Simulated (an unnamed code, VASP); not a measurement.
**TaN in VASP and in the unnamed code**

The input POSCAR:

```
TaN
1.0
    2.9379988584      0.0771224700      0.0000000000
   -1.4022094110      2.5058204127      0.0000000000
    0.0000000000      0.0000000000      2.8830000000
Ta N
1 1
Direct
    0.3333333333      0.6666666667      0.5000000000
    0.0000000000      0.0000000000      0.0000000000
```

Contents of INCAR.step1:

```
PREC = Accurate
ENCUT = 520
ISMEAR = 0
SIGMA = 0.15
LREAL = False
LASPH = True
NELM = 60
NBANDS = 15
GGA = PE
ALGO = Normal
EDIFF = 1E-4
LWAVE = True
LCHARG = False
```

File INCAR.step2:

```
PREC = Accurate
ENCUT = 520
EDIFF = 1E-6
ISMEAR = 0
SIGMA = 0.15
LREAL = False
LASPH = True
NELM = 60
ALGO = Normal
ISIF = 2
LWAVE = False
LCHARG = False
METAGGA = R2SCAN
LMIXTAU = True
NBANDS = 15
ISTART = 1
```

File KPOINTS:

```
Automatic mesh
0
Gamma
  18 18 16
```

Input for the unnamed code:

```yaml
crystal:
  lattice:
    - [2.9379988584, 0.07712247, 0.0]
    - [-1.402209411, 2.5058204127, 0.0]
    - [0.0, 0.0, 2.883]
  atoms:
    - { symbol: Ta, position: [0.3333333333, 0.6666666667, 0.5] }
    - { symbol: "N", position: [0.0, 0.0, 0.0] }
basis:
  ecutwfc: 500
kpoints:
  mp_grid: { grid: [18, 18, 16] }
hamiltonian:
  xc: r2scan
scf:
  occupations: { method: gaussian, width: 0.15 }
output:
  forces: true
  stress: true
  eigenvalues: true
```

Change from the starting cell: strain +0.0525 x Voigt [0, 0, 0, 0, 0, 1], atoms carried along.

Alike in both runs: task single point; functional r2SCAN; k mesh 18 × 18 × 16; occupations gaussian, width 0.15 eV; no spin polarisation.

|  | VASP | unnamed code |
| --- | --- | --- |
| version | VASP 6.6.1 | unnamed code |
| potentials or method | VASP PAW PBE potentials, release 64 (Ta_pv, N) | scalar-relativistic, plane waves, PAW |
| plane-wave cutoff (eV) | 520 | 500 |
| valence electrons in the cell | 16 | 18 |

```csv
,VASP,unnamed code,unnamed code less VASP
gap on the k mesh at the Fermi level (eV),none,none,-
pressure (GPa),2.1,0.5,-1.60
"traceless stress, the component that is largest in VASP (GPa)",-12.88,-12.88,-0.001
rms of the force components (eV/Å),0.047,0.043,-0.0037
```

VASP's potentials were made for PBE, not for r2SCAN. Atom by atom the forces differ by 0.004 eV/Å (rms over components). A gap of «none» marks a metal or a gap that the smearing closes. VASP's potentials hold 16 valence electrons a cell and the unnamed code's 18, so a difference there can come from the potentials and not from the codes.

Neither program's run includes spin-orbit coupling.

Time and hardware:

- unnamed code: 35 s of wall time on 1 thread of an Intel Xeon 6975P-C (Granite Rapids), started by `dft run input.yaml --threads 1 --pin off --max-ram 2560MiB --backend cpu --events-out ev --progress --plain --runs-dir out`.

Each time is that of a single run on a shared host, so it is rough. A run may also have computed things that aren't shown. The unnamed code was a development build.
